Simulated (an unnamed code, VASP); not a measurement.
## V in VASP and in the unnamed code

INCAR

```
ALGO = Normal
EDIFF = 1E-6
ENCUT = 520
GGA = PS
ISIF = 2
ISMEAR = -1
ISPIN = 2
LASPH = T
LCHARG = F
LMAXMIX = 4
LORBIT = 11
LREAL = F
LWAVE = F
MAGMOM = 2 2
NBANDS = 24
NELM = 150
NUPDOWN = 4.0
PREC = Accurate
SIGMA = 0.05
```

KPOINTS

```
k-points
0
Gamma
  10 10 5
```

POSCAR

```
V
1.0
    2.6042941027      0.0000000000      0.0000000000
   -1.3021470513      2.2553848518      0.0000000000
    0.0000000000      0.0000000000      4.7233360000
V
2
Direct
    0.3333333333      0.6666666667      0.2500000000
    0.6666666667      0.3333333333      0.7500000000
```

File input.yaml:

```yaml
crystal:
  lattice:
    - [2.6042941027, 0.0, 0.0]
    - [-1.3021470513, 2.2553848518, 0.0]
    - [0.0, 0.0, 4.723336]
  atoms:
    - { symbol: V, position: [0.3333333333, 0.6666666667, 0.25], spin: 2.0 }
    - { symbol: V, position: [0.6666666667, 0.3333333333, 0.75], spin: 2.0 }
hamiltonian:
  xc: pbesol
  pseudopotentials: { kind: paw }
magnetization:
  spin_polarized: true
  initial_magnetization: 4.0
  spin_locking: { lock_magnetization: hard }
kpoints:
  mp_grid: { grid: [10, 10, 5] }
scf:
  occupations: { method: fermi_dirac, width: 0.05 }
  lower_state_search: "off"
output:
  forces: true
  stress: true
  eigenvalues: true
  write_density: true
  write_potential: true
  elf: true
  volumetric_format: npy
```

Alike in both runs: task single point; functional PBEsol; k mesh 10 × 10 × 5; occupations fermi-dirac, width 0.05 eV; collinear spin; fixed moment 4 μB.

|  | VASP | unnamed code |
| --- | --- | --- |
| version | VASP 6.6.1 | unnamed code |
| potentials or method | VASP PAW PBE potentials, release 64 (V_sv) | unnamed-code PAW |
| plane-wave cutoff (eV) | 520 | 420 |
| valence electrons in the cell | 26 | 26 |

|  | VASP | unnamed code | unnamed code less VASP |
| --- | --- | --- | --- |
| pressure (GPa) | 9.8 | 9.6 | -0.15 |
| traceless stress, the component that is largest in VASP (GPa) | -17.39 | -17.45 | -0.055 |
| net moment per atom (μB) | 2.00 | 2.00 | 0.000 |
| size of the moment on the site where the two differ most (μB) | 1.69 | 1.60 | -0.089 |

VASP's potentials were made for PBE, not for PBEsol. Site moments also hang on the region over which each program counts them.

Cost of the runs:

- unnamed code: 2.5 s of wall time on 2 threads of an Arm Neoverse V1, started by `dft run input.yaml --threads 2 --pin off --max-ram 5632MiB --backend cpu --events-out ev --progress --plain --runs-dir out`.

Each run was timed once on a shared host, so it is rough. A time includes anything else that the run computed. The unnamed code was a development build.
